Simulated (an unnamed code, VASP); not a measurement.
## Hf4N in VASP and in the unnamed code

Contents of INCAR:

```
PREC     = Accurate       # precision mode
ENCUT    = 520            # plane-wave cutoff, eV
EDIFF    = 1E-7           # SCF threshold, eV
ISMEAR   = 0              # smearing method
SIGMA    = 0.1            # smearing width, eV
LREAL    = F              # projectors in reciprocal space
LASPH    = T              # aspherical terms in the spheres
NELM     = 60             # most SCF steps
ALGO     = Fast           # electronic algorithm
ISIF     = 2              # what is computed and relaxed
LWAVE    = F              # write WAVECAR
LCHARG   = F              # write CHGCAR
LDIPOL   = T            
IDIPOL   = 3            
DIPOL    = 0.5 0.5 0.312
GGA      = PE             # functional
IVDW     = 12             # dispersion correction
NBANDS   = 56             # bands
```

File KPOINTS:

```
Automatic mesh
0
Gamma
  4 6 1
```

POSCAR

```
Hf4N
1.0
    6.3423521406      0.0000000000      0.0000000000
    0.0000000000      5.0167614026      0.0000000000
    0.0000000000      0.0000000000     22.1665201410
Hf N
8 2
Direct
    0.0000000000      0.7500000000      0.1804523206
    0.5000000000      0.7500000000      0.1804523206
    0.2500000000      0.2500000000      0.2217506242
    0.7500000000      0.2500000000      0.2217506242
    0.2500000000      0.7500000000      0.2964821324
    0.7500000000      0.7500000000      0.2964821324
    0.0000000000      0.2500000000      0.3368377216
    0.5000000000      0.2500000000      0.3368377216
    0.2500000000      0.2500000000      0.4992448102
    0.2500000000      0.2500000000      0.5488691984
```

Input for the unnamed code:

```yaml
crystal:
  lattice:
    - [6.3423521406, 0.0, 0.0]
    - [0.0, 5.0167614026, 0.0]
    - [0.0, 0.0, 22.166520141]
  atoms:
    - { symbol: Hf, position: [0.0, 0.75, 0.1804523206] }
    - { symbol: Hf, position: [0.5, 0.75, 0.1804523206] }
    - { symbol: Hf, position: [0.25, 0.25, 0.2217506242] }
    - { symbol: Hf, position: [0.75, 0.25, 0.2217506242] }
    - { symbol: Hf, position: [0.25, 0.75, 0.2964821324] }
    - { symbol: Hf, position: [0.75, 0.75, 0.2964821324] }
    - { symbol: Hf, position: [0.0, 0.25, 0.3368377216] }
    - { symbol: Hf, position: [0.5, 0.25, 0.3368377216] }
    - { symbol: "N", position: [0.25, 0.25, 0.4992448102] }
    - { symbol: "N", position: [0.25, 0.25, 0.5488691984] }
basis:
  ecutwfc: 420
kpoints:
  mp_grid: { grid: [4, 6, 1] }
hamiltonian:
  xc: pbe
  dispersion: d3bj
scf:
  occupations: { method: gaussian, width: 0.1 }
output:
  forces: true
  eigenvalues: true
efield:
  axis: 3
  dipole_correction: true
  ramp_width: 0.04
```

Alike in both runs: task single point; functional PBE; dispersion D3(BJ); k mesh 4 × 6 × 1; occupations gaussian, width 0.1 eV; no spin polarisation.

|  | VASP | unnamed code |
| --- | --- | --- |
| version | VASP 6.6.1 | unnamed code |
| potentials or method | VASP PAW PBE potentials, release 64 (Hf_pv, N) | scalar-relativistic, plane waves, PAW |
| plane-wave cutoff (eV) | 520 | 420 |
| valence electrons in the cell | 90 | 218 |

The unnamed code gave:

| Item | Value |
| --- | --- |
| gap on the k mesh at the Fermi level (eV) | none |
| rms of the force components (eV/Å) | 0.118 |

**Question.** Which values does VASP return?

**Answer.** gap on the k mesh at the Fermi level (eV): none; rms of the force components (eV/Å): 0.569.

Atom by atom the forces differ by 0.463 eV/Å (rms over components). A gap of «none» marks a metal or a gap that the smearing closes. One of these differences is far larger than is usual between the two programs; its cause wasn't traced. VASP's potentials hold 90 valence electrons a cell and the unnamed code's 218, so a difference there can come from the potentials and not from the codes.

Neither program's run includes spin-orbit coupling. Noted on VASP's run: the standard files for N, O and F lose accuracy on very short bonds.

Run times:

- unnamed code: 53 s of wall time on 4 threads of an Arm Neoverse N1, started by `dft run input.yaml --threads 4 --pin off --max-ram 12288MiB --backend cpu --events-out ev --progress --plain --runs-dir out`.

Each time is that of a single run on a host shared with other jobs, which can slow it. A run may also have computed things that aren't shown. The unnamed code was a development build. These times show the scale of the cost.
